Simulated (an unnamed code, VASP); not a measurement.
## One calculation of B3As, two programs

File POSCAR:

```
B3As
1.0
   -1.6535047023      1.6535047023      3.6935429713
    1.6535047023     -1.6535047023      3.6935429713
    1.6535047023      1.6535047023     -3.6935429713
B As
3 1
Direct
    0.5000000000      0.5000000000      0.0000000000
    0.2500000000      0.7500000000      0.5000000000
    0.7500000000      0.2500000000      0.5000000000
    0.0000000000      0.0000000000      0.0000000000
```

INCAR.step1

```
SYSTEM = B3As
  ALGO = Normal
  EDIFF = 1E-4
  ENCUT = 600
  GGA = PE
  ISMEAR = 0
  LASPH = .True.
  LCHARG = .False.
  LREAL = .False.
  LWAVE = .True.
  NELM = 80
  PREC = Accurate
  SIGMA = 0.1
```

INCAR.step2

```
SYSTEM = B3As
  ALGO = Normal
  EDIFF = 1E-6
  EDIFFG = -0.04
  ENCUT = 600
  IBRION = 2
  ISIF = 3
  ISMEAR = 0
  ISTART = 1
  LASPH = .True.
  LCHARG = .False.
  LMIXTAU = .True.
  LREAL = .False.
  LWAVE = .False.
  METAGGA = R2SCAN
  NELM = 80
  NSW = 90
  PREC = Accurate
  SIGMA = 0.1
```

File KPOINTS:

```
k-points
0
Gamma
  8 8 8
  0 0 0
```

Input for the unnamed code:

```yaml
crystal:
  lattice:
    - [-1.6535047023, 1.6535047023, 3.6935429713]
    - [1.6535047023, -1.6535047023, 3.6935429713]
    - [1.6535047023, 1.6535047023, -3.6935429713]
  atoms:
    - { symbol: B, position: [0.5, 0.5, 0.0] }
    - { symbol: B, position: [0.25, 0.75, 0.5] }
    - { symbol: B, position: [0.75, 0.25, 0.5] }
    - { symbol: As, position: [0.0, 0.0, 0.0] }
basis:
  ecutwfc: 500
kpoints:
  mp_grid: { grid: [8, 8, 8] }
hamiltonian:
  xc: r2scan
scf:
  occupations: { method: gaussian, width: 0.1 }
  lower_state_search: "off"
output:
  forces: true
  stress: true
  eigenvalues: true
relax:
  adjacent_minimum: "off"
  f_tol: 0.04
  max_steps: 70
  cell: { stress_tol: 0.4 }
```

Alike in both runs: task relaxation of cell and atoms; functional r2SCAN; k mesh 8 × 8 × 8; occupations gaussian, width 0.1 eV; no spin polarisation.

|  | VASP | unnamed code |
| --- | --- | --- |
| version | VASP 6.6.1 | unnamed code |
| potentials or method | VASP PAW PBE potentials, release 64 (B, As) | scalar-relativistic, plane waves, PAW |
| plane-wave cutoff (eV) | 600 | 500 |
| valence electrons in the cell | 14 | 24 |

The unnamed code gave:

| Quantity | Value |
| --- | --- |
| gap on the k mesh at the Fermi level, each at its own relaxed structure (eV) | none |
| relaxed volume (Å³/atom) | 10.43 |
| relaxed length of the cell vector where the two differ most in proportion (Å) | 5.227 |

Estimate VASP's values.

gap on the k mesh at the Fermi level, each at its own relaxed structure (eV): none; relaxed volume (Å³/atom): 10.93; relaxed length of the cell vector where the two differ most in proportion (Å): 5.520.

VASP's potentials were made for PBE, not for r2SCAN. A gap of «none» marks a metal or a gap that the smearing closes. One of these differences is far larger than is usual between the two programs; its cause wasn't traced. VASP's potentials hold 14 valence electrons a cell and the unnamed code's 24, so a difference there can come from the potentials and not from the codes.

Time and hardware:

|  | unnamed code | VASP |
| --- | --- | --- |
| wall time | 85 s | not given |
| run on | 1 thread | 1 core |
| processor | Arm Neoverse V2 | Intel Xeon 8259CL |
| launch command | `dft run input.yaml --threads 1 --pin off --max-ram 2560MiB --backend cpu --events-out ev --progress --plain --runs-dir out` | `mpirun -np 1 vasp_std > vasp.out` |

Each time is that of a single run on a host shared with other jobs, which can slow it. The unnamed code's time covers its whole relaxation, of 12 steps. The unnamed code was a development build. These times show the scale of the cost.
